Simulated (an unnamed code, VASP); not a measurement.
# KTaO3: VASP beside the unnamed code

POSCAR

```
KTaO3
1.0
    3.9498761250      0.0000000000      0.0000000000
    0.0000000000      3.9498761250      0.0000000000
    0.0000000000      0.0000000000      3.9498761250
K Ta O
1 1 3
Direct
    0.5000000000      0.5000000000      0.5000000000
    0.0000000000      0.0000000000      0.0000000000
    0.5000000000      0.0000000000      0.0000000000
    0.0000000000      0.5000000000      0.0000000000
    0.0000000000      0.0000000000      0.5000000000
```

INCAR.step1

```
  PREC = Accurate
  ENCUT = 770
  ISMEAR = 0
  SIGMA = 0.02
  LREAL = F
  LASPH = T
  NELM = 120
  NBANDS = 28
  GGA = PE
  ALGO = Normal
  EDIFF = 1E-5
  LWAVE = T
  LCHARG = F
  GGA_COMPAT = F
```

INCAR.step2

```
  PREC = Accurate
  ENCUT = 770
  EDIFF = 1E-6
  ISMEAR = 0
  SIGMA = 0.02
  LREAL = F
  LASPH = T
  NELM = 120
  ALGO = Normal
  ISIF = 2
  LWAVE = F
  LCHARG = F
  METAGGA = R2SCAN
  LMIXTAU = T
  NBANDS = 28
  ISTART = 1
  GGA_COMPAT = F
```

The input KPOINTS:

```
Automatic mesh
0
Gamma
  6 6 6
```

Input for the unnamed code:

```yaml
crystal:
  lattice:
    - [3.949876125, 0.0, 0.0]
    - [0.0, 3.949876125, 0.0]
    - [0.0, 0.0, 3.949876125]
  atoms:
    - { symbol: K, position: [0.5, 0.5, 0.5] }
    - { symbol: Ta, position: [0.0, 0.0, 0.0] }
    - { symbol: O, position: [0.5, 0.0, 0.0] }
    - { symbol: O, position: [0.0, 0.5, 0.0] }
    - { symbol: O, position: [0.0, 0.0, 0.5] }
basis:
  ecutwfc: 500
kpoints:
  mp_grid: { grid: [6, 6, 6] }
hamiltonian:
  xc: r2scan
scf:
  occupations: { method: gaussian, width: 0.02 }
output:
  forces: true
  stress: true
  eigenvalues: true
```

Alike in both runs: task single point; functional r2SCAN; k mesh 6 × 6 × 6; occupations gaussian, width 0.02 eV; no spin polarisation.

|  | VASP | unnamed code |
| --- | --- | --- |
| version | VASP 6.6.1 | unnamed code |
| potentials or method | VASP PAW PBE potentials, release 64 (K_sv, Ta_sv_GW, O) | scalar-relativistic, plane waves, PAW |
| plane-wave cutoff (eV) | 770 | 500 |
| valence electrons in the cell | 40 | 40 |

|  | VASP | unnamed code | unnamed code less VASP |
| --- | --- | --- | --- |
| gap on the k mesh at the Fermi level (eV) | 2.69 | 2.70 | +0.012 |
| least direct gap on the mesh (eV) | 3.33 | 3.33 | -0.001 |
| pressure (GPa) | 7.1 | 6.8 | -0.27 |

VASP's potentials were made for PBE, not for r2SCAN.

Spin-orbit coupling is off throughout.

Time and hardware:

- unnamed code: 2.7 s of wall time on 2 threads of an Arm Neoverse V1, started by `dft run input.yaml --threads 2 --pin off --max-ram 5120MiB --backend cpu --events-out ev --progress --plain --runs-dir out`.

Each time is that of a single run on a shared host, so it is rough. A time includes anything else that the run computed. The unnamed code was a development build. These times show the scale of the cost.
